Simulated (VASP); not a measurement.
# Si2Ge (P6_3/mmc) in VASP: relaxation of cell and atoms with PBE

Aim: the relaxation of cell and atoms of Si2Ge with PBE.

All numbers are computed with VASP 6.6.1; they aren't measurements. Logs are shortened: lines on timing, memory, paths and dates and some standing lists are left out, and cuts for length are marked.

## Step 1: The cell of the first run

It takes space group P6_3/mmc (No. 194, hexagonal). Conventional cell: a = 4.323 Å, b = 4.323 Å, c = 5.273 Å, α = 90.00°, β = 90.00°, γ = 120.00°. Si (site symmetry -3m) has 8 Si at 2.64 to 2.82 Å and 6 Ge at 2.82 Å within 3.5 Å. Within 3.3 Å of Si (site symmetry -6m2) lie 5 Ge at 2.50 to 2.64 Å and 6 Si at 2.82 Å. Within 3.3 Å of Ge (site symmetry -6m2) lie 11 Si at 2.50 to 2.82 Å.

The cell was generated, and may not be a known phase.

## Step 2: Relaxation of cell and atoms, PBE

File INCAR:

```
ALGO = Normal
EDIFF = 1E-7
EDIFFG = -0.08
ENCUT = 500
GGA = PE
GGA_COMPAT = F
IBRION = 2
ISIF = 3
ISMEAR = 0
LASPH = T
LCHARG = F
LREAL = F
LWAVE = F
NELM = 120
NELMIN = 4
NSW = 36
PREC = Accurate
SIGMA = 0.2
```

File KPOINTS:

```
k-points
0
Gamma
  4 4 3
```

File POSCAR:

```
Si2Ge
1.0
    4.3234510100      0.0000000000      0.0000000000
   -2.1617255000      3.7442184100      0.0000000000
    0.0000000000      0.0000000000      5.2727236800
Si Ge
4 2
Direct
    0.0000000000      0.0000000000      0.5000000000
    0.0000000000      0.0000000000      0.0000000000
    0.6666666700      0.3333333300      0.2500000000
    0.3333333300      0.6666666700      0.7500000000
    0.6666666700      0.3333333300      0.7500000000
    0.3333333300      0.6666666700      0.2500000000
```

Potentials or basis: VASP PAW PBE potentials, release 64 (Si, Ge_d).

Started as:

```console
$ cat potpaw_PBE.64/Si/POTCAR potpaw_PBE.64/Ge_d/POTCAR > POTCAR
$ mpirun -np 1 vasp_std > vasp.out
```

OUTCAR:

```text
EDIFF = 1E-7
   EDIFFG = -0.08
   ENCUT = 500
   GGA = PE
   IBRION = 2
   ISIF = 3
   ISMEAR = 0
   LASPH = T
   LREAL = F
   NELM = 120
   NELMIN = 4
   NSW = 36
   PREC = Accurate

 ion  position               nearest neighbor table
   1  0.000  0.000  0.500-   2 2.64   2 2.64   4 2.82   5 2.82   6 2.82   3 2.82   3 2.82   5 2.82
                             4 2.82   6 2.82   3 2.82   5 2.82   4 2.82   6 2.82
   2  0.000  0.000  0.000-   1 2.64   1 2.64   4 2.82   5 2.82   6 2.82   3 2.82   3 2.82   5 2.82
                             4 2.82   6 2.82   3 2.82   5 2.82   4 2.82   6 2.82
   3  0.667  0.333  0.250-   6 2.50   6 2.50   6 2.50   5 2.64   5 2.64   1 2.82   2 2.82   1 2.82
                             2 2.82   1 2.82   2 2.82
   4  0.333  0.667  0.750-   5 2.50   5 2.50   5 2.50   6 2.64   6 2.64   1 2.82   2 2.82   2 2.82
                             1 2.82   2 2.82   1 2.82
   5  0.667  0.333  0.750-   4 2.50   4 2.50   4 2.50   3 2.64   3 2.64   1 2.82   2 2.82   1 2.82
                             2 2.82   1 2.82   2 2.82
   6  0.333  0.667  0.250-   3 2.50   3 2.50   3 2.50   4 2.64   4 2.64   1 2.82   2 2.82   2 2.82
                             1 2.82   2 2.82   1 2.82

  LATTYP: Found a hexagonal cell.
 ALAT       =     4.3234510100
 C/A-ratio  =     1.2195636467

  Lattice vectors:

 A1 = (   4.3234510100,   0.0000000000,   0.0000000000)
 A2 = (  -2.1617255000,   3.7442184100,   0.0000000000)
 A3 = (   0.0000000000,   0.0000000000,   5.2727236800)

Analysis of symmetry for initial positions (statically):
=====================================================================
 Subroutine PRICEL returns:
 Original cell was already a primitive cell.

 Routine SETGRP: Setting up the symmetry group for a
 hexagonal supercell.

 Subroutine GETGRP returns: Found 24 space group operations
 (whereof 12 operations were pure point group operations)
 out of a pool of 24 trial point group operations.

The static configuration has the point symmetry D_3d.
 The point group associated with its full space group is D_6h.

Analysis of symmetry for dynamics (positions and initial velocities):
=====================================================================
 Subroutine PRICEL returns:
 Original cell was already a primitive cell.

 Routine SETGRP: Setting up the symmetry group for a
 hexagonal supercell.

 Subroutine GETGRP returns: Found 24 space group operations
 (whereof 12 operations were pure point group operations)
 out of a pool of 24 trial point group operations.

The dynamic configuration has the point symmetry D_3d.
 The point group associated with its full space group is D_6h.

 Subroutine INISYM returns: Found 24 space group operations
 (whereof 12 operations are pure point group operations),
 and found     1 'primitive' translations

----------------------------------------------------------------------------------------

                                     Primitive cell

  volume of cell :      85.3546

  direct lattice vectors                    reciprocal lattice vectors
     4.323451010  0.000000000  0.000000000     0.231296711  0.133539218  0.000000000
    -2.161725500  3.744218410  0.000000000     0.000000000  0.267078437  0.000000000
     0.000000000  0.000000000  5.272723680     0.000000000  0.000000000  0.189655302

  length of vectors
     4.323451010  4.323451010  5.272723680     0.267078437  0.267078437  0.189655302

  position of ions in fractional coordinates (direct lattice)
     0.000000000  0.000000000  0.500000000
     0.000000000  0.000000000  0.000000000
     0.666666670  0.333333330  0.250000000
     0.333333330  0.666666670  0.750000000
     0.666666670  0.333333330  0.750000000
     0.333333330  0.666666670  0.250000000

  ion indices of the primitive-cell ions
   primitive index   ion index
                 1           1
                 2           2
                 3           3
                 4           4
                 5           5
                 6           6

----------------------------------------------------------------------------------------

 KPOINTS: k-points

Automatic generation of k-mesh.
 Grid dimensions read from file:
 generate k-points for:    4    4    3

 Generating k-lattice:

  Cartesian coordinates                     Fractional coordinates (reciprocal lattice)
     0.057824178  0.033384805  0.000000000     0.250000000  0.000000000  0.000000000
     0.000000000  0.066769609  0.000000000     0.000000000  0.250000000  0.000000000
     0.000000000  0.000000000  0.063218434     0.000000000  0.000000000  0.333333333

  Length of vectors
     0.066769609  0.066769609  0.063218434

  Shift w.r.t. Gamma in fractional coordinates (k-lattice)
     0.000000000  0.000000000  0.000000000

 Subroutine IBZKPT returns following result:
 ===========================================

 Found      8 irreducible k-points:

 Following reciprocal coordinates:
            Coordinates               Weight
  0.000000  0.000000  0.000000      1.000000
  0.250000  0.000000  0.000000      6.000000
  0.500000  0.000000  0.000000      3.000000
  0.250000  0.250000  0.000000      6.000000
  0.000000  0.000000  0.333333      2.000000
  0.250000  0.000000  0.333333     12.000000
  0.500000  0.000000  0.333333      6.000000
  0.250000  0.250000  0.333333     12.000000
   k-points           NKPTS =      8   k-points in BZ     NKDIM =      8   number of bands    NBANDS=     26
   number of dos      NEDOS =    301   number of ions     NIONS =      6
   total plane-waves  NPLWV =  40960
   dimension x,y,z NGX =    32 NGY =   32 NGZ =   40
   dimension x,y,z NGXF=    64 NGYF=   64 NGZF=   80
   ions per type =               4   2
   NGX,Y,Z   is equivalent  to a cutoff of  12.30, 12.30, 12.61 a.u.
   NGXF,Y,Z  is equivalent  to a cutoff of  24.61, 24.61, 25.22 a.u.
 SYSTEM =  unknown system
   PREC   = accura    normal or accurate (medium, high low for compatibility)
   ISTART =      0    job   : 0-new  1-cont  2-samecut
   ICHARG =      2    charge: 1-file 2-atom 10-const
   ISPIN  =      1    spin polarized calculation?
   LNONCOLLINEAR =      F non collinear calculations
   LSORBIT =      F    spin-orbit coupling
   LASPH  =      T    aspherical Exc in radial PAW
   ENCUT  =  500.0 eV  36.75 Ry    6.06 a.u.   7.88  7.88  9.61*2*pi/ulx,y,z
   NELM   =    120;   NELMIN=  4; NELMDL= -5     # of ELM steps
   EDIFF  = 0.1E-06   stopping-criterion for ELM
   LREAL  =      F    real-space projection
   EDIFFG = -.8E-01   stopping-criterion for IOM
   NSW    =     36    number of steps for IOM
   IBRION =      2    ionic relax: 0-MD 1-quasi-New 2-CG
   NFREE  =      1    steps in history (QN), initial steepest desc. (CG)
   ISIF   =      3    stress and relaxation
   ISYM   =      2    0-nonsym 1-usesym 2-fastsym
   POTIM  = 0.5000    time-step for ionic-motion
   TEBEG  =    0.0;   TEEND  =   0.0 temperature during run
   PSTRESS=    0.0 pullay stress
   NELECT =      44.0000    total number of electrons
   NUPDOWN=      -1.0000    fix difference up-down
   EMIN   =  10.00;   EMAX   =-10.00  energy-range for DOS
   EFERMI =   0.00;   METHOD = LEGACY
   ISMEAR =     0;   SIGMA  =   0.20  broadening in eV -4-tet -1-fermi 0-gaus
   EFERMI_NEDOS =   21; number of points for ismear=-14 and -15
   IALGO  =     38    algorithm
   IMIX   =      4    mixing-type and parameters
     AMIX     =   0.40;   BMIX     =  1.00
     AMIX_MAG =   1.60;   BMIX_MAG =  1.00
  volume/ion in A,a.u.               =      14.23        96.00
  Fermi-wavevector in a.u.,A,eV,Ry     =   1.312654  2.480556 23.443649  1.723060
  Thomas-Fermi vector in A             =   2.443031
   LORBIT       =      0    0 simple, 1 ext, 2 COOP (PROOUT), +10 PAW based schemes
   GGA     = PE    functional components
   LHFCALC =     F    Hartree Fock is set to
   AEXX    =    0.0000 exact exchange contribution
   IVDW    =     0    specifies the selected vdW correction
   LEPSILON=     F    determine dielectric tensor
   LRPA    =     F    only Hartree local field effects (RPA)
 conjugate gradient relaxation of ions
 non-spin polarized calculation
 Gauss-broadening in eV      SIGMA  =   0.20
  energy-cutoff  :      500.00
  volume of cell :       85.35
 maximum number of plane-waves:      2176
 NGX is ok and might be reduce to    32

--------------------------------------- Ionic step        1  -------------------------------------------

 number of electron      44.0000017 magnetization

 Free energy of the ion-electron system (eV)
  ---------------------------------------------------
  ext. energy  EPLUGINS =         0.00000000
  ---------------------------------------------------
  free energy    TOTEN  =       -26.91108204 eV

  energy without entropy =      -26.82301247  energy(sigma->0) =      -26.86704725

 E-fermi :  10.0695     XC(G=0): -11.7689

 val. band max:       10.0536498123   @ k =   0.2500   0.0000   0.3333
 cond. band min:      10.1122194137   @ k =   0.2500   0.0000   0.0000
 fundamental gap:      0.0585696014
 Fermi energy:        10.0694661571

 k-point     1 :       0.0000    0.0000    0.0000
  band No.  band energies     occupation
      1     -14.4579      2.00000
      2     -14.4536      2.00000
      3     -14.4536      2.00000
      4     -14.4520      2.00000
      5     -14.4520      2.00000
      6     -14.4413      2.00000
[... 298 lines left out ...]
  energy  without entropy=      -27.6649441749  energy(sigma->0) =      -27.69265949

--------------------------------------- Ionic step        3  -------------------------------------------

 number of electron      44.0000045 magnetization

 Free energy of the ion-electron system (eV)
  ---------------------------------------------------
  ext. energy  EPLUGINS =         0.00000000
  ---------------------------------------------------
  free energy    TOTEN  =       -27.79795592 eV

  energy without entropy =      -27.73341915  energy(sigma->0) =      -27.76568753

 E-fermi :   8.2902     XC(G=0): -11.1341

 val. band max:        8.2111775597   @ k =   0.2500   0.2500   0.3333
 cond. band min:       8.3476989331   @ k =   0.5000   0.0000   0.0000
 fundamental gap:      0.1365213734
 Fermi energy:         8.2902372767

 k-point     1 :       0.0000    0.0000    0.0000
  band No.  band energies     occupation
      1     -16.1272      2.00000
      2     -16.1272      2.00000
      3     -16.1266      2.00000
      4     -16.1266      2.00000
      5     -16.1211      2.00000
      6     -16.1098      2.00000
[... 254 lines left out ...]
  FREE ENERGIE OF THE ION-ELECTRON SYSTEM (eV)
  ---------------------------------------------------
  free  energy   TOTEN  =       -27.7979559163 eV

  energy  without entropy=      -27.7334191461  energy(sigma->0) =      -27.76568753

 reached required accuracy - stopping structural energy minimisation
```

It took 47 s on 1 thread of Intel Xeon 8481C, shared host; peak memory 0.2 GiB.

Results:

* Free energy: -27.7980 eV
* Relaxed volume: 16.37 Å³/atom
* Relaxed cell: a = 4.649 Å, b = 4.649 Å, c = 5.247 Å, α = 90.00°, β = 90.00°, γ = 120.00°
* Space group after relaxing (to 0.1 Å): P6_3/mmc (No. 194)
* Energy gained by relaxing: 147.8 meV/atom
* Ionic steps: 3
* Pressure after relaxing: 0.1 GPa
* Band gap on the k mesh: zero (bands 22 and 23 overlap by 3.45 eV)

Stress tensor (GPa, compression positive):
```
 0.40  0.00  0.00
 0.00  0.40  0.00
 0.00  0.00 -0.38
```

Step by step:
| step | energy change (eV) | largest force (eV/Å) | pressure (GPa) | volume (Å³) |
| --- | --- | --- | --- | --- |
| 1 | 0.0000 | 0.0000 | 15.36 | 85.35 |
| 2 | -0.8093 | 0.0000 | -3.23 | 102.96 |
| 3 | -0.8869 | 0.0000 | 0.14 | 98.22 |

Final structure:
```
Si Ge
1.0
     4.64933    0.00000    0.00000
    -2.32467    4.02644    0.00000
     0.00000    0.00000    5.24689
Si Ge
4 2
Cartesian
  0.0000 0.0000 2.6234
  0.0000 0.0000 5.2469
  2.3247 1.3421 1.3117
  0.0000 2.6843 3.9352
  2.3247 1.3421 3.9352
  0.0000 2.6843 1.3117
```

Levels at points of the mesh, in eV from the Fermi level:
```tsv
k point	band 18	band 19	band 20	band 21	band 22	band 23	band 24	band 25	band 26
(0.00, 0.00, 0.00)	-3.68	-3.68	-1.03	-0.78	-0.45	-0.29	-0.16	-0.16	1.16
(0.50, 0.00, 0.00)	-5.21	-2.45	-1.95	-1.66	0.06	1.41	1.46	2.64	2.76
```

Caveat: the k points lie up to 0.40 Å⁻¹ apart in the final cell, too coarse for converged energies and pressures of a metal; the volume moved by over 15 % at a fixed basis, so the end points are rough.

The gap in the log of VASP goes by the Fermi energy; the results here count the filled bands.